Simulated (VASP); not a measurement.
Wanted: the native input for a VASP 6.6.1 run.

- Task: single point
- Functional: PBE
- Potentials or basis: VASP PAW PBE potentials, release 64 (Ra_sv, B)
- Cutoff: 500 eV
- k mesh: 10 × 10 × 10
- Occupations: gaussian, width 0.05 eV
- Spin: no spin polarisation
- Dipole correction: no
- Further INCAR settings: ALGO = Normal; EDIFF = 1e-06; NBANDS = 14

The structure of RaB lies in POSCAR:

```
RaB
1.0
    4.3299521754      0.0007286467      0.0136766794
   -2.1643450612      3.8465883932     -0.0183888874
    0.0119041051     -0.0116088187      3.8092453509
Ra B
1 1
Direct
   -0.0075306996     -0.0037735233     -0.0066179189
    0.6741973662      0.3371068566      0.5066179189
```

This cell differs from its parent crystal: atoms moved at random and the cell strained at random.

The input as run:

INCAR

```
PREC = Accurate
ENCUT = 500
EDIFF = 1E-6
ISMEAR = 0
SIGMA = 0.05
LREAL = False
LASPH = True
NELM = 120
ALGO = Normal
ISIF = 2
LWAVE = False
LCHARG = False
GGA = PE
NBANDS = 14
GGA_COMPAT = False
```

KPOINTS

```
regular mesh
0
Gamma
  10 10 10
```

Potentials or basis: VASP PAW PBE potentials, release 64 (Ra_sv, B).

Command:

```bash
$ cat potpaw_PBE.64/Ra_sv/POTCAR potpaw_PBE.64/B/POTCAR > POTCAR
$ mpirun -np 1 vasp_std > vasp.out
```

It gave:

- Pressure: -0.3 GPa
- Largest force: 0.146 eV/Å
- Band gap on the k mesh: zero (an odd number of electrons rules out a gap without spin polarisation)

Caveat: the cell differs from its parent crystal (atoms moved at random and the cell strained at random); spin-orbit coupling is left out, which moves the levels of the heavy elements; an odd number of electrons without spin polarisation forces a metal; a magnetic or distorted state may lie lower.

It took 8 min on 1 thread of Intel Xeon 8259CL, with other jobs on the host, peak memory 0.62 GiB.
